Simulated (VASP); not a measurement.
# ZrAl3Si3 (Pm-3m) in VASP: further runs, part 2 of 2

VASP 6.6.1.

## 3. Single point, r2SCAN

This run uses another cell than the first one, of 20.90 Å³/atom.

File POSCAR:

```
ZrAl3Si3
1.0
    5.2693753981      0.0000000000      0.0000000000
    0.0000000000      5.2693753981      0.0000000000
    0.0000000000      0.0000000000      5.2693753981
Zr Al Si
1 3 3
Direct
    0.0000000000      0.0000000000      0.0000000000
    0.0000000000      0.5000000000      0.5000000000
    0.5000000000      0.0000000000      0.5000000000
    0.5000000000      0.5000000000      0.0000000000
    0.5000000000      0.0000000000      0.0000000000
    0.0000000000      0.5000000000      0.0000000000
    0.0000000000      0.0000000000      0.5000000000
```

File INCAR.step1:

```
  PREC = Accurate
  ENCUT = 550
  ISMEAR = 1
  SIGMA = 0.1
  LREAL = F
  LASPH = T
  NELM = 120
  NBANDS = 26
  GGA = PE
  ALGO = Normal
  EDIFF = 1E-5
  LWAVE = T
  LCHARG = F
  GGA_COMPAT = F
```

File INCAR.step2:

```
  PREC = Accurate
  ENCUT = 550
  EDIFF = 1E-6
  ISMEAR = 1
  SIGMA = 0.1
  LREAL = F
  LASPH = T
  NELM = 120
  ALGO = Normal
  ISIF = 2
  LWAVE = F
  LCHARG = F
  METAGGA = R2SCAN
  LMIXTAU = T
  NBANDS = 26
  ISTART = 1
  GGA_COMPAT = F
```

File KPOINTS:

```
Automatic mesh
0
Gamma
  8 8 8
```

Potentials or basis: VASP PAW PBE potentials, release 64 (Zr_sv, Al, Si).

Command:

```bash
> cat potpaw_PBE.64/Zr_sv/POTCAR potpaw_PBE.64/Al/POTCAR potpaw_PBE.64/Si/POTCAR > POTCAR
> cp INCAR.step1 INCAR
> mpirun -np 1 vasp_std > vasp.out
> cp INCAR.step2 INCAR
> mpirun -np 1 vasp_std > vasp.out
```

OUTCAR:

```text
PREC = Accurate
   ENCUT = 550
   EDIFF = 1E-6
   ISMEAR = 1
   LREAL = F
   LASPH = T
   NELM = 120
   ISIF = 2
   METAGGA = R2SCAN
   ISTART = 1

 ion  position               nearest neighbor table
   1  0.000  0.000  0.000-   5 2.63   6 2.63   7 2.63   7 2.63   6 2.63   5 2.63
   2  0.000  0.500  0.500-   6 2.63   7 2.63   6 2.63   7 2.63
   3  0.500  0.000  0.500-   5 2.63   7 2.63   5 2.63   7 2.63
   4  0.500  0.500  0.000-   5 2.63   6 2.63   5 2.63   6 2.63
   5  0.500  0.000  0.000-   1 2.63   3 2.63   4 2.63   3 2.63   4 2.63   1 2.63
   6  0.000  0.500  0.000-   1 2.63   2 2.63   4 2.63   2 2.63   1 2.63   4 2.63
   7  0.000  0.000  0.500-   1 2.63   2 2.63   3 2.63   1 2.63   2 2.63   3 2.63

  LATTYP: Found a simple cubic cell.
 ALAT       =     5.2693753981

  Lattice vectors:

 A1 = (   5.2693753981,   0.0000000000,   0.0000000000)
 A2 = (   0.0000000000,   5.2693753981,   0.0000000000)
 A3 = (   0.0000000000,   0.0000000000,   5.2693753981)

Analysis of symmetry for initial positions (statically):
=====================================================================
 Subroutine PRICEL returns:
 Original cell was already a primitive cell.

 Routine SETGRP: Setting up the symmetry group for a
 simple cubic supercell.

 Subroutine GETGRP returns: Found 48 space group operations
 (whereof 48 operations were pure point group operations)
 out of a pool of 48 trial point group operations.

The static configuration has the point symmetry O_h .

Analysis of symmetry for dynamics (positions and initial velocities):
=====================================================================
 Subroutine PRICEL returns:
 Original cell was already a primitive cell.

 Routine SETGRP: Setting up the symmetry group for a
 simple cubic supercell.

 Subroutine GETGRP returns: Found 48 space group operations
 (whereof 48 operations were pure point group operations)
 out of a pool of 48 trial point group operations.

The dynamic configuration has the point symmetry O_h .

 Subroutine INISYM returns: Found 48 space group operations
 (whereof 48 operations are pure point group operations),
 and found     1 'primitive' translations

----------------------------------------------------------------------------------------

                                     Primitive cell

  volume of cell :     146.3111

  direct lattice vectors                    reciprocal lattice vectors
     5.269375398  0.000000000  0.000000000     0.189775813  0.000000000  0.000000000
     0.000000000  5.269375398  0.000000000     0.000000000  0.189775813  0.000000000
     0.000000000  0.000000000  5.269375398     0.000000000  0.000000000  0.189775813

  length of vectors
     5.269375398  5.269375398  5.269375398     0.189775813  0.189775813  0.189775813

  position of ions in fractional coordinates (direct lattice)
     0.000000000  0.000000000  0.000000000
     0.000000000  0.500000000  0.500000000
     0.500000000  0.000000000  0.500000000
     0.500000000  0.500000000  0.000000000
     0.500000000  0.000000000  0.000000000
     0.000000000  0.500000000  0.000000000
     0.000000000  0.000000000  0.500000000

  ion indices of the primitive-cell ions
   primitive index   ion index
                 1           1
                 2           2
                 3           3
                 4           4
                 5           5
[... 36 lines left out ...]
  0.125000  0.125000  0.000000     12.000000
[... 16 lines left out ...]
  0.375000  0.375000  0.125000     24.000000
  0.500000  0.375000  0.125000     24.000000
 [... further k-points ...]
   k-points           NKPTS =     35   k-points in BZ     NKDIM =     35   number of bands    NBANDS=     26
   number of dos      NEDOS =    301   number of ions     NIONS =      7
   total plane-waves  NPLWV =  64000
   dimension x,y,z NGX =    40 NGY =   40 NGZ =   40
   dimension x,y,z NGXF=    80 NGYF=   80 NGZF=   80
   ions per type =               1   3   3
   NGX,Y,Z   is equivalent  to a cutoff of  12.62, 12.62, 12.62 a.u.
   NGXF,Y,Z  is equivalent  to a cutoff of  25.24, 25.24, 25.24 a.u.
 SYSTEM =  unknown system
   PREC   = accura    normal or accurate (medium, high low for compatibility)
   ISTART =      1    job   : 0-new  1-cont  2-samecut
   ICHARG =      0    charge: 1-file 2-atom 10-const
   ISPIN  =      1    spin polarized calculation?
   LNONCOLLINEAR =      F non collinear calculations
   LSORBIT =      F    spin-orbit coupling
   LASPH  =      T    aspherical Exc in radial PAW
   ENCUT  =  550.0 eV  40.42 Ry    6.36 a.u.  10.08 10.08 10.08*2*pi/ulx,y,z
   NELM   =    120;   NELMIN=  2; NELMDL=  0     # of ELM steps
   EDIFF  = 0.1E-05   stopping-criterion for ELM
   LREAL  =      F    real-space projection
   EDIFFG = 0.1E-04   stopping-criterion for IOM
   NSW    =      0    number of steps for IOM
   IBRION =     -1    ionic relax: 0-MD 1-quasi-New 2-CG
   NFREE  =      0    steps in history (QN), initial steepest desc. (CG)
   ISIF   =      2    stress and relaxation
   ISYM   =      2    0-nonsym 1-usesym 2-fastsym
   POTIM  = 0.5000    time-step for ionic-motion
   TEBEG  =    0.0;   TEEND  =   0.0 temperature during run
   PSTRESS=    0.0 pullay stress
   NELECT =      33.0000    total number of electrons
   NUPDOWN=      -1.0000    fix difference up-down
   EMIN   =  10.00;   EMAX   =-10.00  energy-range for DOS
   EFERMI =   0.00;   METHOD = LEGACY
   ISMEAR =     1;   SIGMA  =   0.10  broadening in eV -4-tet -1-fermi 0-gaus
   EFERMI_NEDOS =   21; number of points for ismear=-14 and -15
   IALGO  =     38    algorithm
   IMIX   =      4    mixing-type and parameters
     AMIX     =   0.40;   BMIX     =  1.00
     AMIX_MAG =   1.60;   BMIX_MAG =  1.00
  volume/ion in A,a.u.               =      20.90       141.05
  Fermi-wavevector in a.u.,A,eV,Ry     =   0.996522  1.883154 13.511356  0.993057
  Thomas-Fermi vector in A             =   2.128616
   LORBIT       =      0    0 simple, 1 ext, 2 COOP (PROOUT), +10 PAW based schemes
   METAGGA = R2SCAN    functional components
   LHFCALC =     F    Hartree Fock is set to
   AEXX    =    0.0000 exact exchange contribution
   IVDW    =     0    specifies the selected vdW correction
   LEPSILON=     F    determine dielectric tensor
   LRPA    =     F    only Hartree local field effects (RPA)
 non-spin polarized calculation
 Methfessel and Paxton  Order N= 1 SIGMA  =   0.10
  energy-cutoff  :      550.00
  volume of cell :      146.31
 maximum number of plane-waves:      4337
   NGX = 21   NGY = 21   NGZ = 21

 number of electron      33.0000001 magnetization

 Free energy of the ion-electron system (eV)
  ---------------------------------------------------
  ext. energy  EPLUGINS =         0.00000000
  ---------------------------------------------------
  free energy    TOTEN  =       -66.44972625 eV

  energy without entropy =      -66.44841331  energy(sigma->0) =      -66.44928860

 E-fermi :   6.2764     XC(G=0): -10.2212

 val. band max:        6.2709942679   @ k =   0.3750   0.3750   0.3750
 cond. band min:       6.2970703943   @ k =   0.3750   0.1250   0.0000
 fundamental gap:      0.0260761263
 Fermi energy:         6.2763753953

 k-point     1 :       0.0000    0.0000    0.0000
  band No.  band energies     occupation
      1     -44.2583      2.00000
      2     -21.6944      2.00000
      3     -21.6944      2.00000
      4     -21.6944      2.00000
      5      -4.7836      2.00000
      6      -1.8673      2.00000
[... 685 lines left out ...]
     25      10.0381      0.00000
     26      10.4543      0.00000

 [... further k-points ...]

------------------------ aborting loop because EDIFF is reached ----------------------------------------

  FORCE on cell =-STRESS in cart. coord.  units (eV):
  Direction    XX          YY          ZZ          XY          YZ          ZX
  --------------------------------------------------------------------------------------
  -------------------------------------------------------------------------------------
  Total       -0.5258404     -0.5258404     -0.5258404     -0.0000000     -0.0000000      0.0000000
  in kB       -5.7582046     -5.7582046     -5.7582046     -0.0000000     -0.0000000      0.0000000
  external PRESSURE =      -5.7582046 kB  Pullay stress =       0.0000000 kB

 VOLUME and BASIS-vectors are now :
 -----------------------------------------------------------------------------
  energy-cutoff  :      550.00
  volume of cell :      146.31
      direct lattice vectors                 reciprocal lattice vectors
     5.269375398  0.000000000  0.000000000     0.189775813  0.000000000  0.000000000
     0.000000000  5.269375398  0.000000000     0.000000000  0.189775813  0.000000000
     0.000000000  0.000000000  5.269375398     0.000000000  0.000000000  0.189775813

 POSITION                                       TOTAL-FORCE (eV/Angst)
 -----------------------------------------------------------------------------------
      0.00000      0.00000      0.00000         0.000000      0.000000      0.000000
      0.00000      2.63469      2.63469         0.000000      0.000000      0.000000
      2.63469      0.00000      2.63469         0.000000      0.000000      0.000000
      2.63469      2.63469      0.00000         0.000000      0.000000      0.000000
      2.63469      0.00000      0.00000         0.000000      0.000000      0.000000
      0.00000      2.63469      0.00000         0.000000      0.000000      0.000000
      0.00000      0.00000      2.63469         0.000000      0.000000      0.000000
 -----------------------------------------------------------------------------------
    total drift:                               -0.000000      0.000000      0.000000

  FREE ENERGIE OF THE ION-ELECTRON SYSTEM (eV)
  ---------------------------------------------------
  free  energy   TOTEN  =       -66.4497262525 eV

  energy  without entropy=      -66.4484133080  energy(sigma->0) =      -66.44928860
```

It took 9.1 min on 1 thread of Intel Xeon Platinum 8259CL at 2.50GHz (Skylake/Cascade Lake), shared host; peak memory 0.34 GiB.

Results:

| Quantity | Value |
| --- | --- |
| Free energy | -66.4497 eV |
| Pressure | -0.6 GPa |
| Band gap on the k mesh | zero (an odd number of electrons rules out a gap without spin polarisation) |

Caveat: the PAW data sets were made with another functional, which shifts forces and pressure a little; an odd number of electrons without spin polarisation forces a metal; a magnetic or distorted state may lie lower.

The gap in the log of VASP goes by the Fermi energy; the results here count the filled bands.